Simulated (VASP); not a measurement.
# SbP (P-6m2) in VASP: single point with PBEsol

Aim: the single point of SbP with PBEsol.

Program: VASP 6.6.1. These are calculated values, not measurements. Logs are shortened: lines on timing, memory, paths and dates and some standing lists are left out, and cuts for length are marked.

## Step 1: The cell of the first run

Symmetry: P-6m2, No. 187, hexagonal system. The conventional cell has a = 3.704 Å, b = 3.704 Å, c = 3.633 Å, α = 90.00°, β = 90.00°, γ = 120.00°. Sb (site symmetry -6m2) has 6 P at 2.81 Å and 8 Sb at 3.63 to 3.70 Å within 3.8 Å. P (site symmetry -6m2) has 6 Sb at 2.81 Å and 8 P at 3.63 to 3.70 Å within 3.8 Å.

## Step 2: Single point, PBEsol

File INCAR:

```
ALGO = Normal
EDIFF = 1E-7
ENCUT = 520
GGA = PS
ISIF = 2
ISMEAR = -1
LASPH = True
LCHARG = False
LREAL = False
LWAVE = False
NBANDS = 12
NELM = 60
PREC = Accurate
SIGMA = 0.15
```

File KPOINTS:

```
k-points
0
Gamma
  15 15 12
```

File POSCAR:

```
SbP
1.0
    3.7043999073      0.0000000000      0.0000000000
   -1.8521999536      3.2081044255      0.0000000000
    0.0000000000      0.0000000000      3.6334023875
Sb P
1 1
Direct
    0.0000000000      0.0000000000      0.0000000000
    0.3333333333      0.6666666667      0.5000000000
```

Potentials or basis: VASP PAW PBE potentials, release 64 (Sb, P).

Command:

```sh
cat potpaw_PBE.64/Sb/POTCAR potpaw_PBE.64/P/POTCAR > POTCAR
mpirun -np 1 vasp_std > vasp.out
```

OUTCAR:

```text
EDIFF = 1E-7
   ENCUT = 520
   GGA = PS
   ISIF = 2
   ISMEAR = -1
   LASPH = True
   LREAL = False
   NELM = 60
   PREC = Accurate

 ion  position               nearest neighbor table
   1  0.000  0.000  0.000-   2 2.81   2 2.81   2 2.81   2 2.81   2 2.81   2 2.81
   2  0.333  0.667  0.500-   1 2.81   1 2.81   1 2.81   1 2.81   1 2.81   1 2.81

  LATTYP: Found a hexagonal cell.
 ALAT       =     3.7043999073
 C/A-ratio  =     0.9808342723

  Lattice vectors:

 A1 = (   3.7043999073,   0.0000000000,   0.0000000000)
 A2 = (  -1.8521999536,   3.2081044255,   0.0000000000)
 A3 = (   0.0000000000,   0.0000000000,   3.6334023875)

Analysis of symmetry for initial positions (statically):
=====================================================================
 Subroutine PRICEL returns:
 Original cell was already a primitive cell.

 Routine SETGRP: Setting up the symmetry group for a
 hexagonal supercell.

 Subroutine GETGRP returns: Found 12 space group operations
 (whereof 12 operations were pure point group operations)
 out of a pool of 24 trial point group operations.

The static configuration has the point symmetry D_3h.

Analysis of symmetry for dynamics (positions and initial velocities):
=====================================================================
 Subroutine PRICEL returns:
 Original cell was already a primitive cell.

 Routine SETGRP: Setting up the symmetry group for a
 hexagonal supercell.

 Subroutine GETGRP returns: Found 12 space group operations
 (whereof 12 operations were pure point group operations)
 out of a pool of 24 trial point group operations.

The dynamic configuration has the point symmetry D_3h.

 Subroutine INISYM returns: Found 12 space group operations
 (whereof 12 operations are pure point group operations),
 and found     1 'primitive' translations

----------------------------------------------------------------------------------------

                                     Primitive cell

  volume of cell :      43.1797

  direct lattice vectors                    reciprocal lattice vectors
     3.704399907  0.000000000  0.000000000     0.269949256  0.155855276  0.000000000
    -1.852199954  3.208104426  0.000000000     0.000000000  0.311710552  0.000000000
     0.000000000  0.000000000  3.633402387     0.000000000  0.000000000  0.275224127

  length of vectors
     3.704399907  3.704399907  3.633402387     0.311710552  0.311710552  0.275224127

  position of ions in fractional coordinates (direct lattice)
     0.000000000  0.000000000  0.000000000
     0.333333333  0.666666667  0.500000000

  ion indices of the primitive-cell ions
   primitive index   ion index
                 1           1
                 2           2

----------------------------------------------------------------------------------------

 KPOINTS: k-points

Automatic generation of k-mesh.
 Grid dimensions read from file:
 generate k-points for:   15   15   12

 Generating k-lattice:

  Cartesian coordinates                     Fractional coordinates (reciprocal lattice)
     0.017996617  0.010390352  0.000000000     0.066666667  0.000000000  0.000000000
     0.000000000  0.020780703  0.000000000     0.000000000  0.066666667  0.000000000
     0.000000000  0.000000000  0.022935344     0.000000000  0.000000000  0.083333333

  Length of vectors
     0.020780703  0.020780703  0.022935344

  Shift w.r.t. Gamma in fractional coordinates (k-lattice)
     0.000000000  0.000000000  0.000000000

 Subroutine IBZKPT returns following result:
 ===========================================

 Found    189 irreducible k-points:

 Following reciprocal coordinates:
            Coordinates               Weight
  0.000000  0.000000  0.000000      1.000000
  0.066667 -0.000000  0.000000      6.000000
  0.133333 -0.000000  0.000000      6.000000
  0.200000 -0.000000  0.000000      6.000000
  0.266667 -0.000000  0.000000      6.000000
  0.333333 -0.000000  0.000000      6.000000
[... 16 lines left out ...]
  0.333333  0.200000  0.000000     12.000000
  0.400000  0.200000  0.000000      6.000000
 [... further k-points ...]
   k-points           NKPTS =    189   k-points in BZ     NKDIM =    189   number of bands    NBANDS=     12
   number of dos      NEDOS =    301   number of ions     NIONS =      2
   total plane-waves  NPLWV =  21952
   dimension x,y,z NGX =    28 NGY =   28 NGZ =   28
   dimension x,y,z NGXF=    56 NGYF=   56 NGZF=   56
   ions per type =               1   1
   NGX,Y,Z   is equivalent  to a cutoff of  12.57, 12.57, 12.81 a.u.
   NGXF,Y,Z  is equivalent  to a cutoff of  25.13, 25.13, 25.62 a.u.
 SYSTEM =  unknown system
   PREC   = accura    normal or accurate (medium, high low for compatibility)
   ISTART =      0    job   : 0-new  1-cont  2-samecut
   ICHARG =      2    charge: 1-file 2-atom 10-const
   ISPIN  =      1    spin polarized calculation?
   LNONCOLLINEAR =      F non collinear calculations
   LSORBIT =      F    spin-orbit coupling
   LASPH  =      T    aspherical Exc in radial PAW
   ENCUT  =  520.0 eV  38.22 Ry    6.18 a.u.   6.89  6.89  6.76*2*pi/ulx,y,z
   NELM   =     60;   NELMIN=  2; NELMDL= -5     # of ELM steps
   EDIFF  = 0.1E-06   stopping-criterion for ELM
   LREAL  =      F    real-space projection
   EDIFFG = 0.1E-05   stopping-criterion for IOM
   NSW    =      0    number of steps for IOM
   IBRION =     -1    ionic relax: 0-MD 1-quasi-New 2-CG
   NFREE  =      0    steps in history (QN), initial steepest desc. (CG)
   ISIF   =      2    stress and relaxation
   ISYM   =      2    0-nonsym 1-usesym 2-fastsym
   POTIM  = 0.5000    time-step for ionic-motion
   TEBEG  =    0.0;   TEEND  =   0.0 temperature during run
   PSTRESS=    0.0 pullay stress
   NELECT =      10.0000    total number of electrons
   NUPDOWN=      -1.0000    fix difference up-down
   EMIN   =  10.00;   EMAX   =-10.00  energy-range for DOS
   EFERMI =   0.00;   METHOD = LEGACY
   ISMEAR =    -1;   SIGMA  =   0.15  broadening in eV -4-tet -1-fermi 0-gaus
   EFERMI_NEDOS =   21; number of points for ismear=-14 and -15
   IALGO  =     38    algorithm
   IMIX   =      4    mixing-type and parameters
     AMIX     =   0.40;   BMIX     =  1.00
     AMIX_MAG =   1.60;   BMIX_MAG =  1.00
  volume/ion in A,a.u.               =      21.59       145.70
  Fermi-wavevector in a.u.,A,eV,Ry     =   1.005344  1.899826 13.751646  1.010717
  Thomas-Fermi vector in A             =   2.138018
   LORBIT       =      0    0 simple, 1 ext, 2 COOP (PROOUT), +10 PAW based schemes
   GGA     = PS    functional components
   LHFCALC =     F    Hartree Fock is set to
   AEXX    =    0.0000 exact exchange contribution
   IVDW    =     0    specifies the selected vdW correction
   LEPSILON=     F    determine dielectric tensor
   LRPA    =     F    only Hartree local field effects (RPA)
 non-spin polarized calculation
  energy-cutoff  :      520.00
  volume of cell :       43.18
 maximum number of plane-waves:      1182
 NGX is ok and might be reduce to    28

 number of electron      10.0000000 magnetization

 Free energy of the ion-electron system (eV)
  ---------------------------------------------------
  ext. energy  EPLUGINS =         0.00000000
  ---------------------------------------------------
  free energy    TOTEN  =        -9.87099646 eV

  energy without entropy =       -9.80540772  energy(sigma->0) =       -9.83820209

 E-fermi :   8.2465     XC(G=0): -10.4906

 val. band max:        8.2356741235   @ k =   0.4000   0.2000   0.0833
 cond. band min:       8.2466161867   @ k =   0.0000   0.0000   0.5000
 fundamental gap:      0.0109420632
 Fermi energy:         8.2465124903

 k-point     1 :       0.0000    0.0000    0.0000
  band No.  band energies     occupation
      1      -5.9088      2.00000
      2       3.7084      2.00000
      3       4.8806      2.00000
      4       6.7700      1.99989
      5       6.7700      1.99989
      6      10.5919      0.00000
      7      10.5919      0.00000
      8      11.3282      0.00000
      9      15.1259      0.00000
     10      15.1406      0.00000
     11      18.7517      0.00000
     12      18.7602      0.00000

 k-point     2 :       0.0667   -0.0000    0.0000
  band No.  band energies     occupation
      1      -5.8503      2.00000
      2       3.5134      2.00000
      3       4.9379      2.00000
      4       6.6301      1.99996
      5       6.6845      1.99994
      6      10.4361      0.00000
      7      10.8025      0.00000
      8      11.5864      0.00000
      9      14.8016      0.00000
     10      15.4684      0.00000
     11      18.4350      0.00000
     12      18.6003      0.00000

 k-point     3 :       0.1333   -0.0000    0.0000
  band No.  band energies     occupation
      1      -5.6756      2.00000
      2       2.9525      2.00000
      3       5.1081      2.00000
      4       6.2928      2.00000
      5       6.5372      1.99998
      6      10.0795      0.00001
      7      11.3402      0.00000
      8      12.2728      0.00000
      9      14.0174      0.00000
     10      16.0603      0.00000
     11      18.1124      0.00000
     12      18.3205      0.00000

 k-point     4 :       0.2000   -0.0000    0.0000
  band No.  band energies     occupation
      1      -5.3876      2.00000
      2       2.1230      2.00000
      3       5.3856      2.00000
      4       5.8936      2.00000
      5       6.4423      1.99999
      6       9.7544      0.00009
      7      12.0313      0.00000
      8      13.0734      0.00000
      9      13.0862      0.00000
     10      15.9407      0.00000
     11      18.1087      0.00000
     12      18.1827      0.00000

 k-point     5 :       0.2667   -0.0000    0.0000
  band No.  band energies     occupation
      1      -4.9928      2.00000
      2       1.1626      2.00000
      3       5.5193      2.00000
      4       5.7587      2.00000
      5       6.3937      1.99999
      6       9.5945      0.00025
      7      12.1049      0.00000
      8      12.7178      0.00000
      9      13.4481      0.00000
     10      15.9055      0.00000
     11      17.9242      0.00000
     12      18.1077      0.00000
[... 228 lines left out ...]
      1      -4.3895      2.00000
      2       0.2136      2.00000
      3       3.8438      2.00000
      4       6.3147      1.99999
      5       7.5339      1.98286
      6      10.4385      0.00000
      7      11.1053      0.00000
      8      12.1973      0.00000
      9      13.6546      0.00000
     10      15.2095      0.00000
     11      16.2735      0.00000
     12      19.4927      0.00000

 k-point    22 :       0.2667    0.2000    0.0000
  band No.  band energies     occupation
      1      -3.8756      2.00000
      2      -0.5302      2.00000
      3       3.3158      2.00000
      4       6.7629      1.99990
      5       7.9602      1.74170
      6      10.4131      0.00000
      7      10.4211      0.00000
      8      12.3396      0.00000
      9      13.5920      0.00000
     10      15.2620      0.00000
     11      15.7881      0.00000
     12      20.2753      0.00000

 k-point    23 :       0.3333    0.2000    0.0000
  band No.  band energies     occupation
      1      -3.3448      2.00000
      2      -1.2147      2.00000
      3       2.9988      2.00000
      4       7.1810      1.99836
      5       8.3102      0.79094
      6       9.8414      0.00005
      7      10.3006      0.00000
      8      12.2638      0.00000
      9      13.5183      0.00000
     10      15.4925      0.00000
     11      16.0456      0.00000
     12      18.8575      0.00000

 k-point    24 :       0.4000    0.2000    0.0000
  band No.  band energies     occupation
      1      -3.0493      2.00000
      2      -1.5646      2.00000
      3       2.8939      2.00000
      4       7.3765      1.99396
      5       8.4568      0.39498
      6       9.5933      0.00025
      7      10.2331      0.00000
      8      12.1959      0.00000
      9      13.4791      0.00000
     10      15.3936      0.00000
     11      17.0180      0.00000
     12      17.6909      0.00000

 [... further k-points ...]

------------------------ aborting loop because EDIFF is reached ----------------------------------------

  FORCE on cell =-STRESS in cart. coord.  units (eV):
  Direction    XX          YY          ZZ          XY          YZ          ZX
  --------------------------------------------------------------------------------------
  -------------------------------------------------------------------------------------
  Total        0.0093620      0.0093620      0.0281470      0.0000000     -0.0000000     -0.0000000
  in kB        0.3473752      0.3473752      1.0443916      0.0000000     -0.0000000     -0.0000000
  external PRESSURE =       0.5797140 kB  Pullay stress =       0.0000000 kB

 VOLUME and BASIS-vectors are now :
 -----------------------------------------------------------------------------
  energy-cutoff  :      520.00
  volume of cell :       43.18
      direct lattice vectors                 reciprocal lattice vectors
     3.704399907  0.000000000  0.000000000     0.269949256  0.155855276  0.000000000
    -1.852199954  3.208104426  0.000000000     0.000000000  0.311710552  0.000000000
     0.000000000  0.000000000  3.633402387     0.000000000  0.000000000  0.275224127

 POSITION                                       TOTAL-FORCE (eV/Angst)
 -----------------------------------------------------------------------------------
      0.00000      0.00000      0.00000        -0.000000      0.000000      0.000000
     -0.00000      2.13874      1.81670         0.000000      0.000000      0.000000
 -----------------------------------------------------------------------------------
    total drift:                               -0.000000      0.000000     -0.000000

  FREE ENERGIE OF THE ION-ELECTRON SYSTEM (eV)
  ---------------------------------------------------
  free  energy   TOTEN  =        -9.8709964573 eV

  energy  without entropy=       -9.8054077236  energy(sigma->0) =       -9.83820209
```

Run time: 36 s. Hardware: 1 thread of Intel Xeon 8481C, shared host; peak memory 0.23 GiB.

What came out:

```yaml
Free_energy: -9.8710 eV
Pressure: 0.1 GPa
Band_gap_on_the_k_mesh: zero (bands 5 and 6 overlap by 4.59 eV)
```

Levels at points of the mesh, in eV from the Fermi level:
```
           k point  band 2  band 3  band 4  band 5  band 6  band 7  band 8  band 9
(0.00, 0.00, 0.00)   -4.54   -3.37   -1.48   -1.48    2.35    2.35    3.08    6.88
(0.00, 0.00, 0.50)  -11.23    0.00    0.00    1.57    1.85    1.99    1.99    6.83
```

Caveat: the PAW data sets were made with another functional, which shifts forces and pressure a little; spin-orbit coupling is left out, which moves the levels of the heavy elements.
